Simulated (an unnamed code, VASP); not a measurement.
## N in VASP and in the unnamed code

File INCAR:

```
SYSTEM = N
PREC = Accurate
ENCUT = 520
EDIFF = 1E-6
ISMEAR = 0
SIGMA = 0.05
LREAL = .False.
LASPH = .True.
NELM = 150
ALGO = Normal
ISIF = 2
LWAVE = .False.
LCHARG = .True.
ISPIN = 2
MAGMOM = 3.18 3.18
LORBIT = 11
LELF = .True.
LVHAR = .True.
NBANDS = 16
```

KPOINTS

```
Automatic mesh
0
Gamma
  12 12 6
  0 0 0
```

Contents of POSCAR:

```
N
1.0
    3.5745666249      0.0000000000      0.0000000000
   -1.7872833124      3.0956655047      0.0000000000
    0.0000000000      0.0000000000      6.0667000000
N
2
Direct
    0.3333333333      0.6666666667      0.2500000000
    0.6666666667      0.3333333333      0.7500000000
```

Input for the unnamed code:

```yaml
crystal:
  lattice:
    - [3.5745666249, 0.0, 0.0]
    - [-1.7872833124, 3.0956655047, 0.0]
    - [0.0, 0.0, 6.0667]
  atoms:
    - { symbol: "N", position: [0.3333333333, 0.6666666667, 0.25], spin: 3.18 }
    - { symbol: "N", position: [0.6666666667, 0.3333333333, 0.75], spin: 3.18 }
basis:
  ecutwfc: 420
kpoints:
  mp_grid: { grid: [12, 12, 6] }
hamiltonian:
  xc: lda
scf:
  occupations: { method: gaussian, width: 0.05 }
output:
  forces: true
  stress: true
  eigenvalues: true
  populations: true
magnetization:
  spin_polarized: true
```

Change from the starting cell: strain -0.015 along x and y, +0.030 along z, atoms carried along.

Alike in both runs: task single point; functional LDA; k mesh 12 × 12 × 6; occupations gaussian, width 0.05 eV; collinear spin.

|  | VASP | unnamed code |
| --- | --- | --- |
| version | VASP 6.6.1 | unnamed code |
| potentials or method | VASP PAW LDA potentials, release 64 (N) | scalar-relativistic, plane waves, PAW |
| plane-wave cutoff (eV) | 520 | 420 |
| valence electrons in the cell | 10 | 10 |

VASP gave:

| Property | Result |
| --- | --- |
| gap on the k mesh at the Fermi level (eV) | 2.07 |
| least direct gap on the mesh (eV) | 2.07 |
| pressure (GPa) | -0.4 |
| net moment per atom (μB) | 3.00 |
| size of the moment on the site where the two differ most (μB) | 1.93 |

Problem. Which values does the unnamed code return?

Solution. gap on the k mesh at the Fermi level (eV): 2.20; least direct gap on the mesh (eV): 2.20; pressure (GPa): -0.3; net moment per atom (μB): 3.00; size of the moment on the site where the two differ most (μB): 2.89.

LDA's correlation is that of Perdew and Zunger in VASP and of Perdew and Wang (1992) in the unnamed code. Site moments also hang on the region over which each program counts them.

How long it took:

|  | VASP | unnamed code |
| --- | --- | --- |
| wall time | not given | 6.9 s |
| run on | 1 core | 1 thread |
| processor | AMD EPYC 7R43 (Zen 3) | Arm Neoverse V1 |
| launch command | `mpirun -np 1 vasp_std > vasp.out` | `dft run input.yaml --threads 1 --pin off --max-ram 2560MiB --backend cpu --events-out ev --progress --plain --runs-dir out` |

Each run was timed once on a shared host, so it is rough. A run may also have computed things that aren't shown. The unnamed code was a development build. These times show the scale of the cost.
